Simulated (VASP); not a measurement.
# Rh (I4/mmm) in VASP: notebook

Runs on Rh. Level: r2SCAN. Tasks: single point.

Everything below comes from runs of VASP 6.6.1. Logs are shortened: lines on timing, memory, paths and dates and some standing lists are left out, and cuts for length are marked.

## Step 1: The cell of the first run

Symmetry: I4/mmm, No. 139, tetragonal system. Conventional cell: a = 2.609 Å, b = 2.609 Å, c = 3.860 Å, α = 90.00°, β = 90.00°, γ = 90.00°. Within 3.4 Å of Rh (site symmetry 4/mmm) lie 12 Rh at 2.61 to 2.67 Å.

## Step 2: Single point, r2SCAN (strain -0.030 along x and y, +0.015 along z)

POSCAR

```
Rh
1.0
    0.0000000000      1.8445035000      1.9300732500
    1.8445035000      0.0000000000      1.9300732500
    1.8445035000      1.8445035000      0.0000000000
Rh
1
Direct
    0.0000000000      0.0000000000      0.0000000000
```

INCAR.step1

```
SYSTEM = Rh
PREC = Accurate
ENCUT = 520
ISMEAR = 0
SIGMA = 0.15
LREAL = .False.
LASPH = .True.
NELM = 60
NBANDS = 14
GGA = PE
ALGO = Normal
EDIFF = 1E-4
LWAVE = .True.
LCHARG = .False.
```

INCAR.step2

```
SYSTEM = Rh
PREC = Accurate
ENCUT = 520
EDIFF = 1E-6
ISMEAR = 0
SIGMA = 0.15
LREAL = .False.
LASPH = .True.
NELM = 60
ALGO = Normal
ISIF = 2
LWAVE = .False.
LCHARG = .False.
METAGGA = R2SCAN
LMIXTAU = .True.
NBANDS = 14
ISTART = 1
```

KPOINTS

```
Automatic mesh
0
Gamma
  22 22 22
  0 0 0
```

Potentials or basis: VASP PAW PBE potentials, release 64 (Rh_pv).

Started as:

```bash
$ cat potpaw_PBE.64/Rh_pv/POTCAR > POTCAR
$ cp INCAR.step1 INCAR
$ mpirun -np 1 vasp_std > vasp.out
$ cp INCAR.step2 INCAR
$ mpirun -np 1 vasp_std > vasp.out
```

OUTCAR:

```text
SYSTEM = Rh
   PREC = Accurate
   ENCUT = 520
   EDIFF = 1E-6
   ISMEAR = 0
   LREAL = .False.
   LASPH = .True.
   NELM = 60
   ISIF = 2
   METAGGA = R2SCAN
   ISTART = 1

 ion  position               nearest neighbor table
   1  0.000  0.000  0.000-

  LATTYP: Found a body centered tetragonal cell.
 ALAT       =     2.6085218655
 C/A-ratio  =     1.4798214081

  Lattice vectors:

 A1 = (  -1.8445035000,   0.0000000000,   1.9300732500)
 A2 = (   1.8445035000,   0.0000000000,   1.9300732500)
 A3 = (   0.0000000000,   1.8445035000,  -1.9300732500)

Analysis of symmetry for initial positions (statically):
=====================================================================
 Subroutine PRICEL returns:
 Original cell was already a primitive cell.

 Routine SETGRP: Setting up the symmetry group for a
 body centered tetragonal supercell.

 Subroutine GETGRP returns: Found 16 space group operations
 (whereof 16 operations were pure point group operations)
 out of a pool of 16 trial point group operations.

The static configuration has the point symmetry D_4h.

Analysis of symmetry for dynamics (positions and initial velocities):
=====================================================================
 Subroutine PRICEL returns:
 Original cell was already a primitive cell.

 Routine SETGRP: Setting up the symmetry group for a
 body centered tetragonal supercell.

 Subroutine GETGRP returns: Found 16 space group operations
 (whereof 16 operations were pure point group operations)
 out of a pool of 16 trial point group operations.

The dynamic configuration has the point symmetry D_4h.

 Subroutine INISYM returns: Found 16 space group operations
 (whereof 16 operations are pure point group operations),
 and found     1 'primitive' translations

----------------------------------------------------------------------------------------

                                     Primitive cell

  volume of cell :      13.1330

  direct lattice vectors                    reciprocal lattice vectors
     0.000000000  1.844503500  1.930073250    -0.271075658  0.271075658  0.259057525
     1.844503500  0.000000000  1.930073250     0.271075658 -0.271075658  0.259057525
     1.844503500  1.844503500  0.000000000     0.271075658  0.271075658 -0.259057525

  length of vectors
     2.669714575  2.669714575  2.608521866     0.462682209  0.462682209  0.462682209

  position of ions in fractional coordinates (direct lattice)
     0.000000000  0.000000000  0.000000000

  ion indices of the primitive-cell ions
   primitive index   ion index
                 1           1

----------------------------------------------------------------------------------------

 KPOINTS: Automatic mesh

Automatic generation of k-mesh.
 Grid dimensions read from file:
 generate k-points for:   22   22   22

 Generating k-lattice:

  Cartesian coordinates                     Fractional coordinates (reciprocal lattice)
    -0.012321621  0.012321621  0.011775342     0.045454545 -0.000000000  0.000000000
     0.012321621 -0.012321621  0.011775342    -0.000000000  0.045454545  0.000000000
     0.012321621  0.012321621 -0.011775342     0.000000000  0.000000000  0.045454545

  Length of vectors
     0.021031009  0.021031009  0.021031009

  Shift w.r.t. Gamma in fractional coordinates (k-lattice)
     0.000000000  0.000000000  0.000000000

 Subroutine IBZKPT returns following result:
 ===========================================

 Found    834 irreducible k-points:

 Following reciprocal coordinates:
            Coordinates               Weight
  0.000000  0.000000  0.000000      1.000000
  0.045455 -0.000000  0.000000      8.000000
  0.090909 -0.000000  0.000000      8.000000
  0.136364 -0.000000  0.000000      8.000000
  0.181818 -0.000000  0.000000      8.000000
  0.227273 -0.000000  0.000000      8.000000
[... 16 lines left out ...]
  0.500000  0.045455  0.000000      8.000000
 -0.454545  0.045455  0.000000      8.000000
 [... further k-points ...]
   k-points           NKPTS =    834   k-points in BZ     NKDIM =    834   number of bands    NBANDS=     14
   number of dos      NEDOS =    301   number of ions     NIONS =      1
   total plane-waves  NPLWV =   8000
   dimension x,y,z NGX =    20 NGY =   20 NGZ =   20
   dimension x,y,z NGXF=    40 NGYF=   40 NGZF=   40
   ions per type =               1
   NGX,Y,Z   is equivalent  to a cutoff of  12.45, 12.45, 12.75 a.u.
   NGXF,Y,Z  is equivalent  to a cutoff of  24.91, 24.91, 25.49 a.u.
 SYSTEM =  Rh
   PREC   = accura    normal or accurate (medium, high low for compatibility)
   ISTART =      1    job   : 0-new  1-cont  2-samecut
   ICHARG =      0    charge: 1-file 2-atom 10-const
   ISPIN  =      1    spin polarized calculation?
   LNONCOLLINEAR =      F non collinear calculations
   LSORBIT =      F    spin-orbit coupling
   LASPH  =      T    aspherical Exc in radial PAW
   ENCUT  =  520.0 eV  38.22 Ry    6.18 a.u.   4.96  4.96  4.85*2*pi/ulx,y,z
   NELM   =     60;   NELMIN=  2; NELMDL=  0     # of ELM steps
   EDIFF  = 0.1E-05   stopping-criterion for ELM
   LREAL  =      F    real-space projection
   EDIFFG = 0.1E-04   stopping-criterion for IOM
   NSW    =      0    number of steps for IOM
   IBRION =     -1    ionic relax: 0-MD 1-quasi-New 2-CG
   NFREE  =      0    steps in history (QN), initial steepest desc. (CG)
   ISIF   =      2    stress and relaxation
   ISYM   =      2    0-nonsym 1-usesym 2-fastsym
   POTIM  = 0.5000    time-step for ionic-motion
   TEBEG  =    0.0;   TEEND  =   0.0 temperature during run
   PSTRESS=    0.0 pullay stress
   NELECT =      15.0000    total number of electrons
   NUPDOWN=      -1.0000    fix difference up-down
   EMIN   =  10.00;   EMAX   =-10.00  energy-range for DOS
   EFERMI =   0.00;   METHOD = LEGACY
   ISMEAR =     0;   SIGMA  =   0.15  broadening in eV -4-tet -1-fermi 0-gaus
   EFERMI_NEDOS =   21; number of points for ismear=-14 and -15
   IALGO  =     38    algorithm
   IMIX   =      4    mixing-type and parameters
     AMIX     =   0.40;   BMIX     =  1.00
     AMIX_MAG =   1.60;   BMIX_MAG =  1.00
  volume/ion in A,a.u.               =      13.13        88.63
  Fermi-wavevector in a.u.,A,eV,Ry     =   1.711267  3.233825 39.843753  2.928433
  Thomas-Fermi vector in A             =   2.789412
   LORBIT       =      0    0 simple, 1 ext, 2 COOP (PROOUT), +10 PAW based schemes
   METAGGA = R2SCAN    functional components
   LHFCALC =     F    Hartree Fock is set to
   AEXX    =    0.0000 exact exchange contribution
   IVDW    =     0    specifies the selected vdW correction
   LEPSILON=     F    determine dielectric tensor
   LRPA    =     F    only Hartree local field effects (RPA)
 non-spin polarized calculation
 Gauss-broadening in eV      SIGMA  =   0.15
  energy-cutoff  :      520.00
  volume of cell :       13.13
 maximum number of plane-waves:       367
   NGX =  9   NGY =  9   NGZ =  9

 number of electron      15.0000001 magnetization

 Free energy of the ion-electron system (eV)
  ---------------------------------------------------
  ext. energy  EPLUGINS =         0.00000000
  ---------------------------------------------------
  free energy    TOTEN  =       -24.09884809 eV

  energy without entropy =      -24.08563518  energy(sigma->0) =      -24.09224163

 E-fermi :  12.5891     XC(G=0): -15.5500

 val. band max:       12.5886811618   @ k =  -0.4091   0.2727   0.1818
 cond. band min:      12.5928229442   @ k =   0.4545   0.0909   0.2727
 fundamental gap:      0.0041417824
 Fermi energy:        12.5891180280

 k-point     1 :       0.0000    0.0000    0.0000
  band No.  band energies     occupation
      1     -35.2892      2.00000
      2     -35.2593      2.00000
      3     -35.2593      2.00000
      4       4.0661      2.00000
      5       8.8303      2.00000
      6       9.3879      2.00000
      7       9.3879      2.00000
      8      11.1052      2.00000
      9      11.7768      2.00000
     10      29.3080      0.00000
     11      29.9389      0.00000
     12      34.2994      0.00000
     13      35.8176      0.00000
     14      35.8176      0.00000

 k-point     2 :       0.0455   -0.0000    0.0000
  band No.  band energies     occupation
      1     -35.2991      2.00000
      2     -35.2721      2.00000
      3     -35.2613      2.00000
      4       4.1579      2.00000
      5       8.8452      2.00000
      6       9.3665      2.00000
      7       9.4244      2.00000
      8      11.0904      2.00000
      9      11.7495      2.00000
     10      29.4454      0.00000
     11      29.9391      0.00000
     12      34.2180      0.00000
     13      35.5151      0.00000
     14      35.9556      0.00000

 k-point     3 :       0.0909   -0.0000    0.0000
  band No.  band energies     occupation
      1     -35.3473      2.00000
      2     -35.2899      2.00000
      3     -35.2670      2.00000
      4       4.4248      2.00000
      5       8.8602      2.00000
      6       9.3347      2.00000
      7       9.5260      2.00000
      8      11.0598      2.00000
      9      11.6784      2.00000
     10      29.8298      0.00000
     11      29.9391      0.00000
     12      33.5159      0.00000
     13      35.4492      0.00000
     14      36.3603      0.00000
[... 324 lines left out ...]
 k-point    23 :       0.5000    0.0455    0.0000
  band No.  band energies     occupation
      1     -36.1833      2.00000
      2     -35.4455      2.00000
      3     -35.3594      2.00000
      4       5.9227      2.00000
      5       8.7431      2.00000
      6       9.4073      2.00000
      7      12.4560      1.79071
      8      13.1160      0.00000
      9      14.3456      0.00000
     10      22.2431      0.00000
     11      28.9011      0.00000
     12      29.9397      0.00000
     13      34.8427      0.00000
     14      35.6279      0.00000

 k-point    24 :      -0.4545    0.0455    0.0000
  band No.  band energies     occupation
      1     -36.1801      2.00000
      2     -35.4474      2.00000
      3     -35.3554      2.00000
      4       5.9298      2.00000
      5       8.7680      2.00000
      6       9.4025      2.00000
      7      12.4086      1.91125
      8      13.0187      0.00005
      9      14.3507      0.00000
     10      22.3592      0.00000
     11      28.9272      0.00000
     12      29.9397      0.00000
     13      34.7093      0.00000
     14      35.8983      0.00000

 [... further k-points ...]

------------------------ aborting loop because EDIFF is reached ----------------------------------------

  FORCE on cell =-STRESS in cart. coord.  units (eV):
  Direction    XX          YY          ZZ          XY          YZ          ZX
  --------------------------------------------------------------------------------------
  -------------------------------------------------------------------------------------
  Total        1.6397255      1.6397255      0.5660300      0.0000000      0.0000000      0.0000000
  in kB      200.0409828    200.0409828     69.0537562      0.0000000      0.0000000      0.0000000
  external PRESSURE =     156.3785740 kB  Pullay stress =       0.0000000 kB

 VOLUME and BASIS-vectors are now :
 -----------------------------------------------------------------------------
  energy-cutoff  :      520.00
  volume of cell :       13.13
      direct lattice vectors                 reciprocal lattice vectors
     0.000000000  1.844503500  1.930073250    -0.271075658  0.271075658  0.259057525
     1.844503500  0.000000000  1.930073250     0.271075658 -0.271075658  0.259057525
     1.844503500  1.844503500  0.000000000     0.271075658  0.271075658 -0.259057525

 POSITION                                       TOTAL-FORCE (eV/Angst)
 -----------------------------------------------------------------------------------
      0.00000      0.00000      0.00000         0.000000      0.000000      0.000000
 -----------------------------------------------------------------------------------
    total drift:                                0.000000     -0.000000      0.000000

  FREE ENERGIE OF THE ION-ELECTRON SYSTEM (eV)
  ---------------------------------------------------
  free  energy   TOTEN  =       -24.0988480867 eV

  energy  without entropy=      -24.0856351753  energy(sigma->0) =      -24.09224163
```

Run time: 3.1 min. Hardware: 1 thread of Intel Xeon 6975P-C (Granite Rapids), shared host; peak memory 0.24 GiB.

What came out:

```yaml
Free_energy: -24.0988 eV
Pressure: 15.6 GPa
Band_gap_on_the_k_mesh: zero (an odd number of electrons rules out a gap without spin polarisation)
```

Caveat: the cell differs from its parent crystal (strain -0.030 along x and y, +0.015 along z); the stress differs along the axes, from 7 to 20 GPa; an empty level that is flat over the whole mesh can mark a ghost state of the potentials, or a narrow d or f band; the PAW data sets were made with another functional, which shifts forces and pressure a little.

## Step 3: Single point, r2SCAN (strain -0.030 along x and y, +0.030 along z)

POSCAR

```
Rh
1.0
    0.0000000000      1.8445035000      1.9585965000
    1.8445035000      0.0000000000      1.9585965000
    1.8445035000      1.8445035000      0.0000000000
Rh
1
Direct
    0.0000000000      0.0000000000      0.0000000000
```

INCAR.step1

```
PREC = Accurate ; ENCUT = 520
ISMEAR = 0 ; SIGMA = 0.15
LREAL = False ; LASPH = True
NELM = 100 ; NBANDS = 14
GGA = PE ; ALGO = Normal
EDIFF = 1E-4 ; LWAVE = True
LCHARG = False
```

INCAR.step2

```
PREC = Accurate ; ENCUT = 520
EDIFF = 1E-6 ; ISMEAR = 0
SIGMA = 0.15 ; LREAL = False
LASPH = True ; NELM = 100
ALGO = Normal ; ISIF = 2
LWAVE = False ; LCHARG = False
METAGGA = R2SCAN ; LMIXTAU = True
NBANDS = 14 ; ISTART = 1
```

KPOINTS

```
Automatic mesh
0
Gamma
  22 22 22
```

Potentials or basis: VASP PAW PBE potentials, release 64 (Rh_pv).

Started as:

```bash
$ cat potpaw_PBE.64/Rh_pv/POTCAR > POTCAR
$ cp INCAR.step1 INCAR
$ mpirun -np 1 vasp_std > vasp.out
$ cp INCAR.step2 INCAR
$ mpirun -np 1 vasp_std > vasp.out
```

Wall time 3.2 min (1 thread of Intel Xeon 6975P-C (Granite Rapids), shared host); peak memory 0.24 GiB.

It converged, with:

| Property | Result |
| --- | --- |
| Free energy | -24.1029 eV |
| Pressure | 10.8 GPa |
| Band gap on the k mesh | zero (an odd number of electrons rules out a gap without spin polarisation) |

Stress tensor (GPa, compression positive):
```
16.43  0.00  0.00
 0.00 16.43  0.00
 0.00  0.00 -0.33
```

Levels at points of the mesh, in eV from the Fermi level:
| k point | band 3 | band 4 | band 5 | band 6 | band 7 | band 8 | band 9 | band 10 | band 11 | band 12 |
| --- | --- | --- | --- | --- | --- | --- | --- | --- | --- | --- |
| (0.00, 0.00, 0.00) | -47.81 | -8.41 | -3.79 | -3.06 | -3.06 | -1.57 | -0.69 | 16.77 | 17.37 | 21.37 |
| (0.50, 0.00, 0.00) | -47.90 | -6.60 | -3.78 | -3.08 | 0.47 | 0.79 | 0.89 | 9.47 | 16.19 | 17.37 |
| (0.50, 0.50, 0.00) | -48.08 | -6.82 | -6.43 | 0.62 | 1.07 | 1.07 | 2.66 | 12.15 | 14.99 | 14.99 |
| (0.50, 0.00, 0.50) | -48.14 | -6.87 | -6.45 | 0.51 | 0.80 | 1.45 | 4.02 | 13.50 | 13.89 | 14.24 |

Caveat: the cell differs from its parent crystal (strain -0.030 along x and y, +0.030 along z); the stress differs along the axes, from -0 to 16 GPa; the PAW data sets were made with another functional, which shifts forces and pressure a little.

(Part 1 of 2 ends here.)
